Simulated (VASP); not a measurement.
# Cu (Fm-3m) in VASP: single point with PBE

Aim: the single point of Cu with PBE.

Program: VASP 6.6.1. These are calculated values, not measurements. Logs are shortened: lines on timing, memory, paths and dates and some standing lists are left out, and cuts for length are marked.

### 1 The cell of the first run

It takes space group Fm-3m (No. 225, cubic). The conventional cell has a = 3.575 Å, b = 3.575 Å, c = 3.575 Å, α = 90.00°, β = 90.00°, γ = 90.00°. Cu (site symmetry m-3m) has 12 Cu at 2.53 Å within 3.3 Å.

### 2 Single point, PBE

File INCAR:

```
PREC     = Accurate       # precision mode
ENCUT    = 600            # plane-wave cutoff, eV
EDIFF    = 1E-6           # SCF threshold, eV
ISMEAR   = 0              # smearing method
SIGMA    = 0.3            # smearing width, eV
LREAL    = False          # projectors in reciprocal space
LASPH    = True           # aspherical terms in the spheres
NELM     = 120            # most SCF steps
ALGO     = Normal         # electronic algorithm
ISIF     = 2              # what is computed and relaxed
LWAVE    = False          # write WAVECAR
LCHARG   = True           # write CHGCAR
GGA      = PE             # functional
LELF     = True           # ELF
LVHAR    = True         
NBANDS   = 12             # bands
GGA_COMPAT= False
```

File KPOINTS:

```
Automatic mesh
0
Gamma
  20 20 20
```

File POSCAR:

```
Cu
1.0
    0.0000000000      1.7873189921      1.7873189921
    1.7873189921      0.0000000000      1.7873189921
    1.7873189921      1.7873189921      0.0000000000
Cu
1
Direct
    0.0000000000      0.0000000000      0.0000000000
```

Potentials or basis: VASP PAW PBE potentials, release 64 (Cu).

Command:

```bash
$ cat potpaw_PBE.64/Cu/POTCAR > POTCAR
$ mpirun -np 1 vasp_std > vasp.out
```

OUTCAR:

```text
PREC = Accurate
   ENCUT = 600
   EDIFF = 1E-6
   ISMEAR = 0
   LREAL = False
   LASPH = True
   NELM = 120
   ISIF = 2
   GGA = PE

 ion  position               nearest neighbor table
   1  0.000  0.000  0.000-

  LATTYP: Found a face centered cubic cell.
 ALAT       =     3.5746379842

  Lattice vectors:

 A1 = (   0.0000000000,   1.7873189921,   1.7873189921)
 A2 = (   1.7873189921,   0.0000000000,   1.7873189921)
 A3 = (   1.7873189921,   1.7873189921,   0.0000000000)

Analysis of symmetry for initial positions (statically):
=====================================================================
 Subroutine PRICEL returns:
 Original cell was already a primitive cell.

 Routine SETGRP: Setting up the symmetry group for a
 face centered cubic supercell.

 Subroutine GETGRP returns: Found 48 space group operations
 (whereof 48 operations were pure point group operations)
 out of a pool of 48 trial point group operations.

The static configuration has the point symmetry O_h .

Analysis of symmetry for dynamics (positions and initial velocities):
=====================================================================
 Subroutine PRICEL returns:
 Original cell was already a primitive cell.

 Routine SETGRP: Setting up the symmetry group for a
 face centered cubic supercell.

 Subroutine GETGRP returns: Found 48 space group operations
 (whereof 48 operations were pure point group operations)
 out of a pool of 48 trial point group operations.

The dynamic configuration has the point symmetry O_h .

 Subroutine INISYM returns: Found 48 space group operations
 (whereof 48 operations are pure point group operations),
 and found     1 'primitive' translations

----------------------------------------------------------------------------------------

                                     Primitive cell

  volume of cell :      11.4192

  direct lattice vectors                    reciprocal lattice vectors
     0.000000000  1.787318992  1.787318992    -0.279748608  0.279748608  0.279748608
     1.787318992  0.000000000  1.787318992     0.279748608 -0.279748608  0.279748608
     1.787318992  1.787318992  0.000000000     0.279748608  0.279748608 -0.279748608

  length of vectors
     2.527650759  2.527650759  2.527650759     0.484538802  0.484538802  0.484538802

  position of ions in fractional coordinates (direct lattice)
     0.000000000  0.000000000  0.000000000

  ion indices of the primitive-cell ions
   primitive index   ion index
                 1           1
[... 79 lines left out ...]
   ISYM   =      2    0-nonsym 1-usesym 2-fastsym
   POTIM  = 0.5000    time-step for ionic-motion
   TEBEG  =    0.0;   TEEND  =   0.0 temperature during run
   PSTRESS=    0.0 pullay stress
   NELECT =      11.0000    total number of electrons
   NUPDOWN=      -1.0000    fix difference up-down
   EMIN   =  10.00;   EMAX   =-10.00  energy-range for DOS
   EFERMI =   0.00;   METHOD = LEGACY
   ISMEAR =     0;   SIGMA  =   0.30  broadening in eV -4-tet -1-fermi 0-gaus
   EFERMI_NEDOS =   21; number of points for ismear=-14 and -15
   IALGO  =     38    algorithm
   IMIX   =      4    mixing-type and parameters
     AMIX     =   0.40;   BMIX     =  1.00
     AMIX_MAG =   1.60;   BMIX_MAG =  1.00
  volume/ion in A,a.u.               =      11.42        77.06
  Fermi-wavevector in a.u.,A,eV,Ry     =   1.616815  3.055337 35.566863  2.614091
  Thomas-Fermi vector in A             =   2.711340
   LORBIT       =      0    0 simple, 1 ext, 2 COOP (PROOUT), +10 PAW based schemes
   GGA     = PE    functional components
   LHFCALC =     F    Hartree Fock is set to
   AEXX    =    0.0000 exact exchange contribution
   IVDW    =     0    specifies the selected vdW correction
   LEPSILON=     F    determine dielectric tensor
   LRPA    =     F    only Hartree local field effects (RPA)
 non-spin polarized calculation
 Gauss-broadening in eV      SIGMA  =   0.30
  energy-cutoff  :      600.00
  volume of cell :       11.42
 maximum number of plane-waves:       392
   NGX =  9   NGY =  9   NGZ =  9

 number of electron      11.0000013 magnetization

 Free energy of the ion-electron system (eV)
  ---------------------------------------------------
  ext. energy  EPLUGINS =         0.00000000
  ---------------------------------------------------
  free energy    TOTEN  =        -3.72127288 eV

  energy without entropy =       -3.70866563  energy(sigma->0) =       -3.71496926

 E-fermi :   8.0222     XC(G=0): -12.9229

 val. band max:        7.9825226565   @ k =   0.5000   0.2500   0.1000
 cond. band min:       8.0354232867   @ k =  -0.4500   0.1000   0.0000
 fundamental gap:      0.0529006302
 Fermi energy:         8.0222315796

 k-point     1 :       0.0000    0.0000    0.0000
  band No.  band energies     occupation
      1      -1.6004      2.00000
      2       4.8761      2.00000
      3       4.8761      2.00000
      4       4.8761      2.00000
      5       5.7422      2.00000
      6       5.7422      2.00000
      7      30.8736      0.00000
      8      33.7820      0.00000
      9      33.7820      0.00000
     10      33.7820      0.00000
     11      36.3054      0.00000
     12      36.3054      0.00000
[... 331 lines left out ...]
 k-point    24 :      -0.3500    0.0500    0.0000
  band No.  band energies     occupation
      1       2.2801      2.00000
      2       4.9024      2.00000
      3       4.9446      2.00000
      4       5.0717      2.00000
      5       6.0735      2.00000
      6       6.3677      2.00000
      7      15.4936      0.00000
      8      28.1902      0.00000
      9      30.5689      0.00000
     10      31.7386      0.00000
     11      33.9632      0.00000
     12      35.7601      0.00000

 [... further k-points ...]

------------------------ aborting loop because EDIFF is reached ----------------------------------------

  FORCE on cell =-STRESS in cart. coord.  units (eV):
  Direction    XX          YY          ZZ          XY          YZ          ZX
  --------------------------------------------------------------------------------------
  -------------------------------------------------------------------------------------
  Total        0.5634671      0.5634671      0.5634671      0.0000000      0.0000000     -0.0000000
  in kB       79.0574817     79.0574817     79.0574817      0.0000000      0.0000000     -0.0000000
  external PRESSURE =      79.0574817 kB  Pullay stress =       0.0000000 kB

 VOLUME and BASIS-vectors are now :
 -----------------------------------------------------------------------------
  energy-cutoff  :      600.00
  volume of cell :       11.42
      direct lattice vectors                 reciprocal lattice vectors
     0.000000000  1.787318992  1.787318992    -0.279748608  0.279748608  0.279748608
     1.787318992  0.000000000  1.787318992     0.279748608 -0.279748608  0.279748608
     1.787318992  1.787318992  0.000000000     0.279748608  0.279748608 -0.279748608

 POSITION                                       TOTAL-FORCE (eV/Angst)
 -----------------------------------------------------------------------------------
      0.00000      0.00000      0.00000        -0.000000      0.000000     -0.000000
 -----------------------------------------------------------------------------------
    total drift:                                0.000000      0.000000      0.000000

  FREE ENERGIE OF THE ION-ELECTRON SYSTEM (eV)
  ---------------------------------------------------
  free  energy   TOTEN  =        -3.7212728826 eV

  energy  without entropy=       -3.7086656280  energy(sigma->0) =       -3.71496926
```

OSZICAR:

```text
N       E                     dE             d eps       ncg     rms          rms(c)
DAV:   1     0.465630930290E+02    0.46563E+02   -0.59412E+03  6712   0.173E+03
DAV:   2    -0.303042154659E+01   -0.49594E+02   -0.45782E+02  6316   0.221E+02
DAV:   3    -0.463099608599E+01   -0.16006E+01   -0.15813E+01  7260   0.440E+01
DAV:   4    -0.464089938774E+01   -0.99033E-02   -0.99015E-02  6844   0.310E+00
DAV:   5    -0.464098628465E+01   -0.86897E-04   -0.86895E-04  7408   0.293E-01    0.774E+00
DAV:   6    -0.407935417774E+01    0.56163E+00   -0.14086E+01  7348   0.728E+01    0.374E+00
DAV:   7    -0.373503176775E+01    0.34432E+00   -0.21679E+00  7328   0.284E+01    0.623E-01
DAV:   8    -0.372259099189E+01    0.12441E-01   -0.44975E-03  7268   0.825E-01    0.274E-01
DAV:   9    -0.372127082840E+01    0.13202E-02   -0.79224E-03  7788   0.158E+00    0.289E-02
DAV:  10    -0.372127405125E+01   -0.32228E-05   -0.34374E-05  9008   0.975E-02    0.807E-03
DAV:  11    -0.372127276866E+01    0.12826E-05   -0.82117E-07  5192   0.175E-02    0.221E-04
DAV:  12    -0.372127288260E+01   -0.11394E-06   -0.67212E-08  3696   0.299E-03
   1 F= -.37212729E+01 E0= -.37149693E+01  d E =-.126073E-01
```

stdout:

```text
POSCAR found type information on POSCAR Cu
 POSCAR found :  1 types and       1 ions
 scaLAPACK will be used
 LDA part: xc-table for (Slater+PW92), standard interpolation
 POSCAR, INCAR and KPOINTS ok, starting setup
 FFT: planning ... GRIDC
 FFT: planning ... GRID_SOFT
 FFT: planning ... GRID
 WAVECAR not read
 entering main loop
```

Run time: 44 s. Hardware: 1 thread of Intel Xeon (Emerald Rapids), shared host; peak memory 0.15 GiB.

What came out:

| Quantity | Value |
| --- | --- |
| Free energy | -3.7213 eV |
| Pressure | 7.9 GPa |
| Band gap on the k mesh | zero (an odd number of electrons rules out a gap without spin polarisation) |

Caveat: the cell stands under pressure; so wide a smearing shifts energies and pressures.

The gap in the log of VASP goes by the Fermi energy; the results here count the filled bands.